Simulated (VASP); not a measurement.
# Al in VASP: single point with PBE

Aim: the single point of Al with PBE.

Everything below comes from runs of VASP 6.6.1. Logs are shortened: lines on timing, memory, paths and dates and some standing lists are left out, and cuts for length are marked.

## 1. The cell of the first run

The cell holds a slab with vacuum, 12 atoms: a = 4.811 Å, b = 4.811 Å, c = 32.522 Å, α = 90.00°, β = 90.00°, γ = 120.00°.

## 2. Single point, PBE

File INCAR:

```
SYSTEM = Al
ALGO     = Normal         ! electronic algorithm
DIPOL    = 0.5 0.5 0.703
EDIFF    = 1E-6           ! SCF threshold, eV
ENCUT    = 400            ! plane-wave cutoff, eV
GGA      = PE             ! functional
GGA_COMPAT= .FALSE.      
IDIPOL   = 3            
ISIF     = 2              ! what is computed and relaxed
ISMEAR   = 1              ! smearing method
LASPH    = .TRUE.         ! aspherical terms in the spheres
LCHARG   = .FALSE.        ! write CHGCAR
LDIPOL   = .TRUE.       
LREAL    = .FALSE.        ! projectors in reciprocal space
LWAVE    = .FALSE.        ! write WAVECAR
NBANDS   = 30             ! bands
NELM     = 120            ! most SCF steps
NELMDL   = -8           
PREC     = Accurate       ! precision mode
SIGMA    = 0.1            ! smearing width, eV
```

File KPOINTS:

```
k-points
0
G
  9 9 1
  0 0 0
```

File POSCAR:

```
Al
1.0
    4.8111003647      0.0000000000      0.0000000000
   -2.4055501824      4.1665351360      0.0000000000
    0.0000000000      0.0000000000     32.5222322153
Al
12
Direct
    0.0000000000      0.0000000000      0.5992726497
    0.3333333333      0.6666666667      0.5842498543
    0.6666666667      0.3333333333      0.5921007480
    0.3380650729      0.9978600290      0.6672094135
    0.6597949561      0.6619349271      0.6672094135
    0.0021399710      0.3402050439      0.6672094135
    0.6667594778      1.0001053556      0.7405370144
   -0.0001053556      0.6666541222      0.7405370144
    0.3333458778      0.3332405222      0.7405370144
    0.0000000000      0.0000000000      0.8138449179
    0.3333333333      0.6666666667      0.8141605201
    0.6666666667      0.3333333333      0.8137423425
```

Potentials or basis: VASP PAW PBE potentials, release 64 (Al).

The run is started by

```bash
$ cat potpaw_PBE.64/Al/POTCAR > POTCAR
$ mpirun -np 1 vasp_std > vasp.out
```

OUTCAR:

```text
SYSTEM = Al
   EDIFF = 1E-6
   ENCUT = 400
   GGA = PE
   ISIF = 2
   ISMEAR = 1
   LASPH = .TRUE.
   LREAL = .FALSE.
   NELM = 120
   NELMDL = -8
   PREC = Accurate

 ion  position               nearest neighbor table
   1  0.000  0.000  0.599-   5 2.75   4 2.75   6 2.75   3 2.79   3 2.79   3 2.79   2 2.82   2 2.82
                             2 2.82
   2  0.333  0.667  0.584-   3 2.79   3 2.79   3 2.79   1 2.82   1 2.82   1 2.82   4 3.13   6 3.13
                             5 3.13
   3  0.667  0.333  0.592-   1 2.79   1 2.79   1 2.79   2 2.79   2 2.79   2 2.79   6 2.92   4 2.92
                             5 2.92
   4  0.338  0.998  0.667-   6 2.74   5 2.74   1 2.75   6 2.77   5 2.77   5 2.83   6 2.83   7 2.86
                             8 2.88   9 2.89   3 2.92   2 3.13
   5  0.660  0.662  0.667-   6 2.74   4 2.74   1 2.75   4 2.77   6 2.77   4 2.83   6 2.83   9 2.86
                             7 2.88   8 2.89   3 2.92   2 3.13
   6  0.002  0.340  0.667-   5 2.74   4 2.74   1 2.75   4 2.77   5 2.77   5 2.83   4 2.83   8 2.86
                             9 2.88   7 2.89   3 2.92   2 3.13
   7  0.667  0.000  0.741-   8 2.78   9 2.78   9 2.78   8 2.78   8 2.78   9 2.78   4 2.86  12 2.87
                            10 2.87   5 2.88  11 2.88   6 2.89
   8  1.000  0.667  0.741-   9 2.78   7 2.78   9 2.78   7 2.78   7 2.78   9 2.78   6 2.86  12 2.87
                            10 2.87   4 2.88  11 2.88   5 2.89
   9  0.333  0.333  0.741-   8 2.78   7 2.78   7 2.78   8 2.78   7 2.78   8 2.78   5 2.86  12 2.87
                            10 2.87   6 2.88  11 2.88   4 2.89
  10  0.000  0.000  0.814-  12 2.78  12 2.78  12 2.78  11 2.78  11 2.78  11 2.78   9 2.87   7 2.87
                             8 2.87
  11  0.333  0.667  0.814-  10 2.78  10 2.78  10 2.78  12 2.78  12 2.78  12 2.78   8 2.88   7 2.88
                             9 2.88
  12  0.667  0.333  0.814-  10 2.78  10 2.78  10 2.78  11 2.78  11 2.78  11 2.78   7 2.87   8 2.87
                             9 2.87

  LATTYP: Found a hexagonal cell.
 ALAT       =     4.8111003647
 C/A-ratio  =     6.7598324188

  Lattice vectors:

 A1 = (   4.8111003647,   0.0000000000,   0.0000000000)
 A2 = (  -2.4055501824,   4.1665351360,   0.0000000000)
 A3 = (   0.0000000000,   0.0000000000,  32.5222322153)

Analysis of symmetry for initial positions (statically):
=====================================================================
 Subroutine PRICEL returns:
 Original cell was already a primitive cell.

 Routine SETGRP: Setting up the symmetry group for a
 hexagonal supercell.

 Subroutine GETGRP returns: Found  3 space group operations
 (whereof  3 operations were pure point group operations)
 out of a pool of 24 trial point group operations.

The static configuration has the point symmetry C_3 .

Analysis of symmetry for dynamics (positions and initial velocities):
=====================================================================
 Subroutine PRICEL returns:
 Original cell was already a primitive cell.

 Routine SETGRP: Setting up the symmetry group for a
 hexagonal supercell.

 Subroutine GETGRP returns: Found  3 space group operations
 (whereof  3 operations were pure point group operations)
 out of a pool of 24 trial point group operations.

The dynamic configuration has the point symmetry C_3 .

 Subroutine INISYM returns: Found  3 space group operations
 (whereof  3 operations are pure point group operations),
 and found     1 'primitive' translations

----------------------------------------------------------------------------------------

                                     Primitive cell

  volume of cell :     651.9283

  direct lattice vectors                    reciprocal lattice vectors
     4.811100365  0.000000000  0.000000000     0.207852658  0.120003788  0.000000000
    -2.405550182  4.166535136  0.000000000     0.000000000  0.240007576  0.000000000
     0.000000000  0.000000000 32.522232215     0.000000000  0.000000000  0.030748197

  length of vectors
     4.811100365  4.811100365 32.522232215     0.240007576  0.240007576  0.030748197

  position of ions in fractional coordinates (direct lattice)
     0.000000000  0.000000000  0.599272650
     0.333333333  0.666666667  0.584249854
     0.666666667  0.333333333  0.592100748
     0.338065073  0.997860029  0.667209413
     0.659794956  0.661934927  0.667209413
     0.002139971  0.340205044  0.667209413
     0.666759478  0.000105356  0.740537014
[... 39 lines left out ...]
  Shift w.r.t. Gamma in fractional coordinates (k-lattice)
     0.000000000  0.000000000  0.000000000

 Subroutine IBZKPT returns following result:
 ===========================================

 Found     15 irreducible k-points:

 Following reciprocal coordinates:
            Coordinates               Weight
  0.000000  0.000000  0.000000      1.000000
  0.111111 -0.000000  0.000000      6.000000
  0.222222  0.000000  0.000000      6.000000
  0.333333  0.000000  0.000000      6.000000
  0.444444  0.000000  0.000000      6.000000
  0.111111  0.111111  0.000000      6.000000
  0.222222  0.111111  0.000000      6.000000
 -0.222222  0.333333  0.000000      6.000000
  0.333333  0.111111  0.000000      6.000000
 -0.333333  0.444444  0.000000      6.000000
  0.444444  0.111111  0.000000      6.000000
  0.222222  0.222222  0.000000      6.000000
  0.333333  0.222222  0.000000      6.000000
 -0.333333 -0.444444  0.000000      6.000000
  0.333333  0.333333  0.000000      2.000000
   k-points           NKPTS =     15   k-points in BZ     NKDIM =     15   number of bands    NBANDS=     30
   number of dos      NEDOS =    301   number of ions     NIONS =     12
   total plane-waves  NPLWV = 221184
   dimension x,y,z NGX =    32 NGY =   32 NGZ =  216
   dimension x,y,z NGXF=    64 NGYF=   64 NGZF=  432
   ions per type =              12
   NGX,Y,Z   is equivalent  to a cutoff of  11.06, 11.06, 11.04 a.u.
   NGXF,Y,Z  is equivalent  to a cutoff of  22.11, 22.11, 22.08 a.u.
 SYSTEM =  Al
   PREC   = accura    normal or accurate (medium, high low for compatibility)
   ISTART =      0    job   : 0-new  1-cont  2-samecut
   ICHARG =      2    charge: 1-file 2-atom 10-const
   ISPIN  =      1    spin polarized calculation?
   LNONCOLLINEAR =      F non collinear calculations
   LSORBIT =      F    spin-orbit coupling
   LASPH  =      T    aspherical Exc in radial PAW
   ENCUT  =  400.0 eV  29.40 Ry    5.42 a.u.   7.85  7.85 53.04*2*pi/ulx,y,z
   NELM   =    120;   NELMIN=  2; NELMDL= -8     # of ELM steps
   EDIFF  = 0.1E-05   stopping-criterion for ELM
   LREAL  =      F    real-space projection
[... 7 lines left out ...]
   TEBEG  =    0.0;   TEEND  =   0.0 temperature during run
   PSTRESS=    0.0 pullay stress
   NELECT =      36.0000    total number of electrons
   NUPDOWN=      -1.0000    fix difference up-down
   EMIN   =  10.00;   EMAX   =-10.00  energy-range for DOS
   EFERMI =   0.00;   METHOD = LEGACY
   ISMEAR =     1;   SIGMA  =   0.10  broadening in eV -4-tet -1-fermi 0-gaus
   EFERMI_NEDOS =   21; number of points for ismear=-14 and -15
   IALGO  =     38    algorithm
   IMIX   =      4    mixing-type and parameters
     AMIX     =   0.40;   BMIX     =  1.00
     AMIX_MAG =   1.60;   BMIX_MAG =  1.00
  volume/ion in A,a.u.               =      54.33       366.62
  Fermi-wavevector in a.u.,A,eV,Ry     =   0.623413  1.178079  5.287816  0.388644
  Thomas-Fermi vector in A             =   1.683611
   LORBIT       =      0    0 simple, 1 ext, 2 COOP (PROOUT), +10 PAW based schemes
   GGA     = PE    functional components
   LHFCALC =     F    Hartree Fock is set to
   AEXX    =    0.0000 exact exchange contribution
   IVDW    =     0    specifies the selected vdW correction
   LEPSILON=     F    determine dielectric tensor
   LRPA    =     F    only Hartree local field effects (RPA)
 non-spin polarized calculation
 Methfessel and Paxton  Order N= 1 SIGMA  =   0.10
  energy-cutoff  :      400.00
  volume of cell :      651.93
 maximum number of plane-waves:     11891
   NGX = 15   NGY = 15   NGZ =107

 dipolmoment           0.000000      0.000000      0.077906 electrons x Angstroem

 number of electron      36.0000000 magnetization

 dipolmoment           0.000000      0.000000     -0.002164 electrons x Angstroem

 Free energy of the ion-electron system (eV)
  ---------------------------------------------------
  ext. energy  EPLUGINS =         0.00000000
  ---------------------------------------------------
  free energy    TOTEN  =       -42.61104697 eV

  energy without entropy =      -42.61372952  energy(sigma->0) =      -42.61194115

 E-fermi :  -0.3859     XC(G=0):  -3.6322

 val. band max:       -0.3992762929   @ k =   0.1111   0.1111   0.0000
 cond. band min:      -0.3520471778   @ k =   0.3333   0.3333   0.0000
 fundamental gap:      0.0472291151
 Fermi energy:        -0.3858551279

 k-point     1 :       0.0000    0.0000    0.0000
  band No.  band energies     occupation
      1     -11.3717      2.00000
      2     -10.3223      2.00000
      3      -8.7969      2.00000
      4      -6.7639      2.00000
      5      -4.2122      2.00000
      6      -3.2725      2.00000
[... 484 lines left out ...]
     29       3.8028      0.00000
     30       3.8144      0.00000

------------------------ aborting loop because EDIFF is reached ----------------------------------------

 vacuum level on the upper side and lower side of the slab       (xc-potential included)        -0.036        -0.016

  FORCE on cell =-STRESS in cart. coord.  units (eV):
  Direction    XX          YY          ZZ          XY          YZ          ZX
  --------------------------------------------------------------------------------------
  -------------------------------------------------------------------------------------
  Total        1.8575494      1.8575494      0.5752138     -0.0000000      0.0000000      0.0000000
  in kB        4.5651088      4.5651088      1.4136441     -0.0000000      0.0000000      0.0000000
  external PRESSURE =       3.5146206 kB  Pullay stress =       0.0000000 kB

 VOLUME and BASIS-vectors are now :
 -----------------------------------------------------------------------------
  energy-cutoff  :      400.00
  volume of cell :      651.93
      direct lattice vectors                 reciprocal lattice vectors
     4.811100365  0.000000000  0.000000000     0.207852658  0.120003788  0.000000000
    -2.405550182  4.166535136  0.000000000     0.000000000  0.240007576  0.000000000
     0.000000000  0.000000000 32.522232215     0.000000000  0.000000000  0.030748197

 POSITION                                       TOTAL-FORCE (eV/Angst)
 -----------------------------------------------------------------------------------
      0.00000      0.00000     19.48968        -0.000000      0.000000     -0.497469
     -0.00000      2.77769     19.00111        -0.000000      0.000000      0.398168
      2.40555      1.38885     19.25644        -0.000000      0.000000      0.079084
     -0.77394      4.15762     21.69914        -0.007829      0.007041     -0.052441
      1.58202      2.75798     21.69914         0.010013      0.003260     -0.052441
     -0.80808      1.41748     21.69914        -0.002183     -0.010301     -0.052441
      3.20759      0.00044     24.08392         0.009186     -0.003604      0.009724
      3.20692      2.77764     24.08392        -0.001472      0.009757      0.009724
      0.80213      1.38846     24.08392        -0.007714     -0.006154      0.009724
      0.00000      0.00000     26.46805        -0.000000      0.000000      0.023694
     -0.00000      2.77769     26.47832        -0.000000     -0.000000      0.061827
      2.40555      1.38885     26.46472         0.000000     -0.000000      0.062850
 -----------------------------------------------------------------------------------
    total drift:                                0.000000      0.000000     -0.000002

  FREE ENERGIE OF THE ION-ELECTRON SYSTEM (eV)
  ---------------------------------------------------
  free  energy   TOTEN  =       -42.6110469684 eV

  energy  without entropy=      -42.6137295221  energy(sigma->0) =      -42.61194115

 vacuum level on the upper side and lower side of the slab         3.640         3.660
```

Wall time 6.7 min (1 thread of Intel Xeon (Emerald Rapids), shared host); peak memory 0.56 GiB.

Results:

| Quantity | Value |
| --- | --- |
| Free energy | -42.6110 eV |
| Largest force | 0.497 eV/Å |
| Band gap on the k mesh | zero (bands 18 and 19 overlap by 1.50 eV) |

Forces on the atoms (eV/Å):
```
Al   0.000  0.000 -0.497
Al   0.000  0.000  0.398
Al   0.000  0.000  0.079
Al  -0.008  0.007 -0.052
Al   0.010  0.003 -0.052
Al  -0.002 -0.010 -0.052
Al   0.009 -0.004  0.010
Al  -0.001  0.010  0.010
Al  -0.008 -0.006  0.010
Al   0.000  0.000  0.024
Al   0.000  0.000  0.062
Al   0.000  0.000  0.063
```

Levels at points of the mesh, in eV from the Fermi level:
| k point | band 15 | band 16 | band 17 | band 18 | band 19 | band 20 |
| --- | --- | --- | --- | --- | --- | --- |
| (0.00, 0.00, 0.00) | -1.79 | -1.76 | -1.60 | -1.02 | -0.58 | -0.58 |

The gap in the log of VASP goes by the Fermi energy; the results here count the filled bands.